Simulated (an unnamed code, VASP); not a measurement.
## Se: VASP beside the unnamed code

```xyz
2
Lattice="3.5565 0.0000 0.0000 0.0000 3.5565 0.0000 0.0000 0.0000 4.4955" Properties=species:S:1:pos:R:3 pbc="T T T"
Se    0.0000    1.7783    4.0938
Se    1.7783    0.0000    0.4016
```

Alike in both runs: functional PBE; k mesh 4 × 4 × 6; occupations gaussian, width 0.1 eV; no spin polarisation.

The unnamed code relaxed the structure, and its values are those at the end. VASP's run is a single point on that final structure, the one shown.

|  | VASP | unnamed code |
| --- | --- | --- |
| version | VASP 6.6.1 | unnamed code |
| potentials or method | VASP PAW PBE potentials, release 64 (Se) | scalar-relativistic, plane waves, PAW |
| plane-wave cutoff (eV) | 520 | 420 |
| valence electrons in the cell | 12 | 32 |

|  | VASP | unnamed code | unnamed code less VASP |
| --- | --- | --- | --- |
| gap on the k mesh at the Fermi level (eV) | 0.69 | 0.69 | +0.007 |
| least direct gap on the mesh (eV) | 1.70 | 1.70 | -0.001 |
| pressure (GPa) | 0.3 | 0.3 | -0.04 |
| rms of the force components (eV/Å) | 0.017 | 0.020 | +0.0031 |

VASP's potentials hold 12 valence electrons a cell and the unnamed code's 32, so a difference there can come from the potentials and not from the codes.

The k mesh is coarse, so the values compare programs but aren't converged.

How long it took:

|  | VASP | unnamed code |
| --- | --- | --- |
| wall time | not given | 50 s |
| run on | 1 core | 1 thread |
| processor | Intel Xeon 6975P-C (Granite Rapids) | Intel Xeon at 2.5 GHz (Skylake/Cascade Lake) |
| launch command | `mpirun -np 1 vasp_std > vasp.out` | `dft run input.yaml --threads 1 --pin off --max-ram 2560MiB --backend cpu --events-out ev --progress --plain --runs-dir out` |

Each run was timed once on a shared host, so it is rough. The unnamed code's time covers its whole relaxation, of 11 steps. The unnamed code was a development build.
